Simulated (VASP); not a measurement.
# Bi (P4/mmm) in VASP: a series of runs

Aim: see how the results for Bi move with the level of theory and the settings. Levels: LDA, r2SCAN. Tasks: single point.

Everything below comes from runs of VASP 6.6.1. Logs are shortened: lines on timing, memory, paths and dates and some standing lists are left out, and cuts for length are marked.

## 1. The cell of the first run

It takes space group P4/mmm (No. 123, tetragonal). Conventional cell: a = 3.272 Å, b = 3.272 Å, c = 3.283 Å, α = 90.00°, β = 90.00°, γ = 90.00°. Within 4.3 Å of Bi (site symmetry 4/mmm) lie 6 Bi at 3.27 to 3.28 Å.

This isn't the form of Bi at room conditions, which is rhombohedral.

## 2. Single point, LDA

INCAR reads:

```
PREC = Accurate
ENCUT = 520
EDIFF = 1E-6
ISMEAR = 0
SIGMA = 0.1
LREAL = F
LASPH = T
NELM = 60
ALGO = Fast
ISIF = 2
LWAVE = F
LCHARG = T
LELF = T
LVHAR = T
NBANDS = 14
```

KPOINTS reads:

```
Automatic mesh
0
Gamma
  18 18 16
```

POSCAR reads:

```
Bi
1.0
    3.2717447552      0.0000000000      0.0000000000
    0.0000000000      3.2717447552      0.0000000000
    0.0000000000      0.0000000000      3.2828965818
Bi
1
Direct
    0.0000000000      0.0000000000      0.5000000000
```

Potentials or basis: VASP PAW LDA potentials, release 64 (Bi_d).

Command:

```
> cat potpaw_LDA.64/Bi_d/POTCAR > POTCAR
> mpirun -np 1 vasp_std > vasp.out
```

OUTCAR:

```text
PREC = Accurate
   ENCUT = 520
   EDIFF = 1E-6
   ISMEAR = 0
   LREAL = F
   LASPH = T
   NELM = 60
   ISIF = 2

 ion  position               nearest neighbor table
   1  0.000  0.000  0.500-

  LATTYP: Found a simple tetragonal cell.
 ALAT       =     3.2717447552
 C/A-ratio  =     1.0034085259

  Lattice vectors:

 A1 = (   3.2717447552,   0.0000000000,   0.0000000000)
 A2 = (   0.0000000000,   3.2717447552,   0.0000000000)
 A3 = (   0.0000000000,   0.0000000000,   3.2828965818)

Analysis of symmetry for initial positions (statically):
=====================================================================
 Subroutine PRICEL returns:
 Original cell was already a primitive cell.

 Routine SETGRP: Setting up the symmetry group for a
 simple tetragonal supercell.

 Subroutine GETGRP returns: Found 16 space group operations
 (whereof 16 operations were pure point group operations)
 out of a pool of 16 trial point group operations.

The static configuration has the point symmetry D_4h.

Analysis of symmetry for dynamics (positions and initial velocities):
=====================================================================
 Subroutine PRICEL returns:
 Original cell was already a primitive cell.

 Routine SETGRP: Setting up the symmetry group for a
 simple tetragonal supercell.

 Subroutine GETGRP returns: Found 16 space group operations
 (whereof 16 operations were pure point group operations)
 out of a pool of 16 trial point group operations.

The dynamic configuration has the point symmetry D_4h.

 Subroutine INISYM returns: Found 16 space group operations
 (whereof 16 operations are pure point group operations),
 and found     1 'primitive' translations

----------------------------------------------------------------------------------------

                                     Primitive cell

  volume of cell :      35.1412

  direct lattice vectors                    reciprocal lattice vectors
     3.271744755  0.000000000  0.000000000     0.305647315  0.000000000  0.000000000
     0.000000000  3.271744755  0.000000000     0.000000000  0.305647315  0.000000000
     0.000000000  0.000000000  3.282896582     0.000000000  0.000000000  0.304609047

  length of vectors
     3.271744755  3.271744755  3.282896582     0.305647315  0.305647315  0.304609047

  position of ions in fractional coordinates (direct lattice)
     0.000000000  0.000000000  0.500000000

  ion indices of the primitive-cell ions
   primitive index   ion index
                 1           1

----------------------------------------------------------------------------------------

 KPOINTS: Automatic mesh

Automatic generation of k-mesh.
 Grid dimensions read from file:
 generate k-points for:   18   18   16

 Generating k-lattice:

  Cartesian coordinates                     Fractional coordinates (reciprocal lattice)
     0.016980406  0.000000000  0.000000000     0.055555556  0.000000000  0.000000000
     0.000000000  0.016980406  0.000000000     0.000000000  0.055555556  0.000000000
     0.000000000  0.000000000  0.019038065     0.000000000  0.000000000  0.062500000

  Length of vectors
     0.016980406  0.016980406  0.019038065

  Shift w.r.t. Gamma in fractional coordinates (k-lattice)
     0.000000000  0.000000000  0.000000000

 Subroutine IBZKPT returns following result:
 ===========================================

 Found    495 irreducible k-points:

 Following reciprocal coordinates:
            Coordinates               Weight
  0.000000  0.000000  0.000000      1.000000
  0.055556  0.000000  0.000000      4.000000
  0.111111  0.000000  0.000000      4.000000
  0.166667  0.000000  0.000000      4.000000
  0.222222  0.000000  0.000000      4.000000
  0.277778  0.000000  0.000000      4.000000
[... 16 lines left out ...]
  0.277778  0.111111  0.000000      8.000000
  0.333333  0.111111  0.000000      8.000000
 [... further k-points ...]
   k-points           NKPTS =    495   k-points in BZ     NKDIM =    495   number of bands    NBANDS=     14
   number of dos      NEDOS =    301   number of ions     NIONS =      1
   total plane-waves  NPLWV =  13824
   dimension x,y,z NGX =    24 NGY =   24 NGZ =   24
   dimension x,y,z NGXF=    48 NGYF=   48 NGZF=   48
   ions per type =               1
   NGX,Y,Z   is equivalent  to a cutoff of  12.20, 12.20, 12.15 a.u.
   NGXF,Y,Z  is equivalent  to a cutoff of  24.39, 24.39, 24.31 a.u.
 SYSTEM =  unknown system
   PREC   = accura    normal or accurate (medium, high low for compatibility)
   ISTART =      0    job   : 0-new  1-cont  2-samecut
   ICHARG =      2    charge: 1-file 2-atom 10-const
   ISPIN  =      1    spin polarized calculation?
   LNONCOLLINEAR =      F non collinear calculations
   LSORBIT =      F    spin-orbit coupling
   LASPH  =      T    aspherical Exc in radial PAW
   ENCUT  =  520.0 eV  38.22 Ry    6.18 a.u.   6.08  6.08  6.10*2*pi/ulx,y,z
   NELM   =     60;   NELMIN=  2; NELMDL= -5     # of ELM steps
   EDIFF  = 0.1E-05   stopping-criterion for ELM
   LREAL  =      F    real-space projection
   EDIFFG = 0.1E-04   stopping-criterion for IOM
   NSW    =      0    number of steps for IOM
   IBRION =     -1    ionic relax: 0-MD 1-quasi-New 2-CG
   NFREE  =      0    steps in history (QN), initial steepest desc. (CG)
   ISIF   =      2    stress and relaxation
   ISYM   =      2    0-nonsym 1-usesym 2-fastsym
   POTIM  = 0.5000    time-step for ionic-motion
   TEBEG  =    0.0;   TEEND  =   0.0 temperature during run
   PSTRESS=    0.0 pullay stress
   NELECT =      15.0000    total number of electrons
   NUPDOWN=      -1.0000    fix difference up-down
   EMIN   =  10.00;   EMAX   =-10.00  energy-range for DOS
   EFERMI =   0.00;   METHOD = LEGACY
   ISMEAR =     0;   SIGMA  =   0.10  broadening in eV -4-tet -1-fermi 0-gaus
   EFERMI_NEDOS =   21; number of points for ismear=-14 and -15
   IALGO  =     68    algorithm
   IMIX   =      4    mixing-type and parameters
     AMIX     =   0.40;   BMIX     =  1.00
     AMIX_MAG =   1.60;   BMIX_MAG =  1.00
  volume/ion in A,a.u.               =      35.14       237.14
  Fermi-wavevector in a.u.,A,eV,Ry     =   1.232631  2.329336 20.672423  1.519380
  Thomas-Fermi vector in A             =   2.367394
   LORBIT       =      0    0 simple, 1 ext, 2 COOP (PROOUT), +10 PAW based schemes
   GGA     = CA    functional components
   LHFCALC =     F    Hartree Fock is set to
   AEXX    =    0.0000 exact exchange contribution
   IVDW    =     0    specifies the selected vdW correction
   LEPSILON=     F    determine dielectric tensor
   LRPA    =     F    only Hartree local field effects (RPA)
 non-spin polarized calculation
 RMM-DIIS sequential band-by-band and
 Gauss-broadening in eV      SIGMA  =   0.10
  energy-cutoff  :      520.00
  volume of cell :       35.14
 maximum number of plane-waves:       968
   NGX = 13   NGY = 13   NGZ = 13

 number of electron      14.9999992 magnetization

 Free energy of the ion-electron system (eV)
  ---------------------------------------------------
  ext. energy  EPLUGINS =         0.00000000
  ---------------------------------------------------
  free energy    TOTEN  =        -4.51153916 eV

  energy without entropy =       -4.50869739  energy(sigma->0) =       -4.51011828

 E-fermi :   6.0530     XC(G=0):  -9.8369

 val. band max:        6.0511790255   @ k =   0.2778   0.2222   0.1250
 cond. band min:       6.0693826854   @ k =   0.2222   0.2222   0.1875
 fundamental gap:      0.0182036600
 Fermi energy:         6.0529927261

 k-point     1 :       0.0000    0.0000    0.0000
  band No.  band energies     occupation
      1     -16.7926      2.00000
      2     -16.7893      2.00000
      3     -16.4868      2.00000
      4     -16.4868      2.00000
      5     -16.4846      2.00000
      6      -6.9060      2.00000
      7       9.0720      0.00000
      8       9.1589      0.00000
      9       9.1589      0.00000
     10      12.2985      0.00000
     11      13.8703      0.00000
     12      13.9228      0.00000
     13      22.8941      0.00000
     14      22.9147      0.00000

 k-point     2 :       0.0556    0.0000    0.0000
  band No.  band energies     occupation
      1     -16.7901      2.00000
      2     -16.7837      2.00000
      3     -16.4891      2.00000
      4     -16.4870      2.00000
      5     -16.4866      2.00000
      6      -6.8687      2.00000
      7       8.5960      0.00000
      8       9.1138      0.00000
      9       9.2008      0.00000
     10      12.5420      0.00000
     11      13.9133      0.00000
     12      14.3353      0.00000
     13      22.6075      0.00000
     14      22.7768      0.00000

 k-point     3 :       0.1111    0.0000    0.0000
  band No.  band energies     occupation
      1     -16.7887      2.00000
      2     -16.7616      2.00000
      3     -16.4961      2.00000
      4     -16.4939      2.00000
      5     -16.4860      2.00000
      6      -6.7575      2.00000
      7       7.4410      0.00000
      8       9.2371      0.00000
      9       9.3243      0.00000
     10      12.8399      0.00000
     11      14.0049      0.00000
     12      15.5097      0.00000
     13      21.8854      0.00000
     14      22.4171      0.00000
[... 324 lines left out ...]
 k-point    23 :       0.2778    0.1111    0.0000
  band No.  band energies     occupation
      1     -16.7609      2.00000
      2     -16.6300      2.00000
      3     -16.5418      2.00000
      4     -16.5324      2.00000
      5     -16.4922      2.00000
      6      -5.8888      2.00000
      7       3.9334      2.00000
      8       8.3840      0.00000
      9      10.1645      0.00000
     10      14.1703      0.00000
     11      15.7468      0.00000
     12      17.5471      0.00000
     13      19.3672      0.00000
     14      20.1189      0.00000

 k-point    24 :       0.3333    0.1111    0.0000
  band No.  band energies     occupation
      1     -16.7587      2.00000
      2     -16.5879      2.00000
      3     -16.5550      2.00000
      4     -16.5452      2.00000
      5     -16.4911      2.00000
      6      -5.5684      2.00000
      7       2.9303      2.00000
      8       8.7185      0.00000
      9      10.4797      0.00000
     10      14.4921      0.00000
     11      15.4464      0.00000
     12      17.4235      0.00000
     13      18.4719      0.00000
     14      19.3391      0.00000

 [... further k-points ...]

------------------------ aborting loop because EDIFF is reached ----------------------------------------

  FORCE on cell =-STRESS in cart. coord.  units (eV):
  Direction    XX          YY          ZZ          XY          YZ          ZX
  --------------------------------------------------------------------------------------
  -------------------------------------------------------------------------------------
  Total       -0.7658608     -0.7658608     -0.7530907      0.0000000      0.0000000      0.0000000
  in kB      -34.9176006    -34.9176006    -34.3353774      0.0000000      0.0000000      0.0000000
  external PRESSURE =     -34.7235262 kB  Pullay stress =       0.0000000 kB

 VOLUME and BASIS-vectors are now :
 -----------------------------------------------------------------------------
  energy-cutoff  :      520.00
  volume of cell :       35.14
      direct lattice vectors                 reciprocal lattice vectors
     3.271744755  0.000000000  0.000000000     0.305647315  0.000000000  0.000000000
     0.000000000  3.271744755  0.000000000     0.000000000  0.305647315  0.000000000
     0.000000000  0.000000000  3.282896582     0.000000000  0.000000000  0.304609047

 POSITION                                       TOTAL-FORCE (eV/Angst)
 -----------------------------------------------------------------------------------
      0.00000      0.00000      1.64145         0.000000      0.000000      0.000000
 -----------------------------------------------------------------------------------
    total drift:                                0.000000      0.000000      0.000000

  FREE ENERGIE OF THE ION-ELECTRON SYSTEM (eV)
  ---------------------------------------------------
  free  energy   TOTEN  =        -4.5115391614 eV

  energy  without entropy=       -4.5086973920  energy(sigma->0) =       -4.51011828
```

Wall time 1.7 min (1 thread of Oxide Virtual Turin-like, shared host); peak memory 0.27 GiB.

What came out:

```
Free energy            : -4.5115 eV
Pressure               : -3.5 GPa
Band gap on the k mesh : zero (an odd number of electrons rules out a gap without spin polarisation)
```

Levels at points of the mesh, in eV from the Fermi level:
```
           k point  band 4  band 5  band 6  band 7  band 8  band 9  band 10  band 11  band 12  band 13
(0.00, 0.00, 0.00)  -22.54  -22.54  -12.96    3.02    3.11    3.11     6.25     7.82     7.87    16.84
(0.50, 0.00, 0.00)  -22.59  -22.53  -11.14   -4.80    4.82    4.91     9.66     9.81    10.30    10.41
(0.50, 0.50, 0.00)  -22.61  -22.43   -9.35   -2.99   -2.99    2.85     6.68    11.91    11.91    12.95
(0.00, 0.00, 0.50)  -22.59  -22.53  -11.18   -4.79    4.88    4.88     9.70     9.83    10.31    10.43
(0.50, 0.00, 0.50)  -22.61  -22.43   -9.39   -3.02   -2.98    2.84     6.74    11.93    11.97    13.02
(0.50, 0.50, 0.50)  -22.43  -22.42   -7.57   -1.32   -1.32   -1.28     5.43     5.45     5.45     6.47
```

Caveat: the cell stands under tension; spin-orbit coupling is left out, which moves the levels of the heavy elements.

## 3. Single point, r2SCAN

POSCAR is that of step 2.

INCAR.step1 reads:

```
  PREC = Accurate
  ENCUT = 520
  ISMEAR = 0
  SIGMA = 0.1
  LREAL = False
  LASPH = True
  NELM = 80
  NBANDS = 14
  GGA = PE
  ALGO = Normal
  EDIFF = 1E-4
  LWAVE = True
  LCHARG = False
```

INCAR.step2 reads:

```
  PREC = Accurate
  ENCUT = 520
  EDIFF = 1E-6
  ISMEAR = 0
  SIGMA = 0.1
  LREAL = False
  LASPH = True
  NELM = 80
  ALGO = Normal
  ISIF = 2
  LWAVE = False
  LCHARG = True
  METAGGA = R2SCAN
  LMIXTAU = True
  LELF = True
  LVHAR = True
  NBANDS = 14
  ISTART = 1
```

KPOINTS is that of step 2.

Potentials or basis: VASP PAW PBE potentials, release 64 (Bi_d).

Command:

```
> cat potpaw_PBE.64/Bi_d/POTCAR > POTCAR
> cp INCAR.step1 INCAR
> mpirun -np 1 vasp_std > vasp.out
> cp INCAR.step2 INCAR
> mpirun -np 1 vasp_std > vasp.out
```

It took 5.8 min on 1 thread of Oxide Virtual Turin-like, shared host; peak memory 0.29 GiB.

It converged, with:

| Item | Value |
| --- | --- |
| Free energy | -58.4322 eV |
| Pressure | -1.1 GPa |
| Band gap on the k mesh | zero (an odd number of electrons rules out a gap without spin polarisation) |

Stress tensor (GPa, compression positive):
```
-1.01  0.00  0.00
 0.00 -1.01  0.00
 0.00  0.00 -1.14
```

Levels at points of the mesh, in eV from the Fermi level:
```csv
k point,band 4,band 5,band 6,band 7,band 8,band 9,band 10,band 11
"(0.00, 0.00, 0.00)",-23.29,-23.29,-13.55,3.19,3.29,3.29,6.92,8.16
"(0.50, 0.00, 0.00)",-23.35,-23.29,-11.60,-5.05,5.10,5.20,10.30,10.52
"(0.50, 0.50, 0.00)",-23.37,-23.17,-9.65,-3.21,-3.21,3.17,7.10,12.71
"(0.00, 0.00, 0.50)",-23.35,-23.28,-11.64,-5.05,5.17,5.17,10.34,10.56
"(0.50, 0.00, 0.50)",-23.37,-23.17,-9.69,-3.24,-3.20,3.15,7.16,12.74
"(0.50, 0.50, 0.50)",-23.17,-23.16,-7.69,-1.49,-1.49,-1.45,5.80,5.82
```

Caveat: the PAW data sets were made with another functional, which shifts forces and pressure a little; spin-orbit coupling is left out, which moves the levels of the heavy elements.
